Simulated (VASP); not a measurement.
Input of a VASP 6.6.1 run:

File POSCAR:

```
Ru
1.0
    0.0521480000      2.5929810000      0.0216800000
    2.6385540000      0.0521480000     -0.0423090000
    1.3775120000      1.3060850000     -2.0698110000
Ru
1
Direct
    0.0451430000      0.0293080000      0.0598810000
```

File INCAR.step1:

```
  ALGO = Normal
  EDIFF = 1E-5
  ENCUT = 550
  GGA = PE
  GGA_COMPAT = False
  ISMEAR = -1
  LASPH = True
  LCHARG = False
  LREAL = False
  LWAVE = True
  NBANDS = 13
  NELM = 120
  PREC = Accurate
  SIGMA = 0.1
```

INCAR.step2

```
  ALGO = Normal
  EDIFF = 1E-6
  ENCUT = 550
  GGA_COMPAT = False
  ISIF = 2
  ISMEAR = -1
  ISTART = 1
  LASPH = True
  LCHARG = True
  LELF = True
  LMIXTAU = True
  LREAL = False
  LVHAR = True
  LWAVE = False
  METAGGA = R2SCAN
  NBANDS = 13
  NELM = 120
  PREC = Accurate
  SIGMA = 0.1
```

The input KPOINTS:

```
Automatic mesh
0
Gamma
  8 8 9
  0.5 0.5 0.5
```

Potentials or basis: VASP PAW PBE potentials, release 64 (Ru_pv).

Launch:

```bash
$ cat potpaw_PBE.64/Ru_pv/POTCAR > POTCAR
$ cp INCAR.step1 INCAR
$ mpirun -np 1 vasp_std > vasp.out
$ cp INCAR.step2 INCAR
$ mpirun -np 1 vasp_std > vasp.out
```

Problem. Estimate the band gap on the k mesh.

Solution. Zero (bands 7 and 8 overlap by 3.04 eV).

Problem. Predict the pressure.

Solution. -7.2 GPa.

Stress tensor (GPa, compression positive):
```
 -1.23  -4.58   6.25
 -4.58   8.34  -3.48
  6.25  -3.48 -28.60
```

Caveat: the stress differs along the axes, from -29 to 8 GPa; an empty level that is flat over the whole mesh can mark a ghost state of the potentials, or a narrow d or f band; the PAW data sets were made with another functional, which shifts forces and pressure a little.

The r2SCAN single point behind this took 2.2 min (wall time) on one MPI rank of Intel Xeon 8481C. The machine was shared with other jobs, which can slow a run.
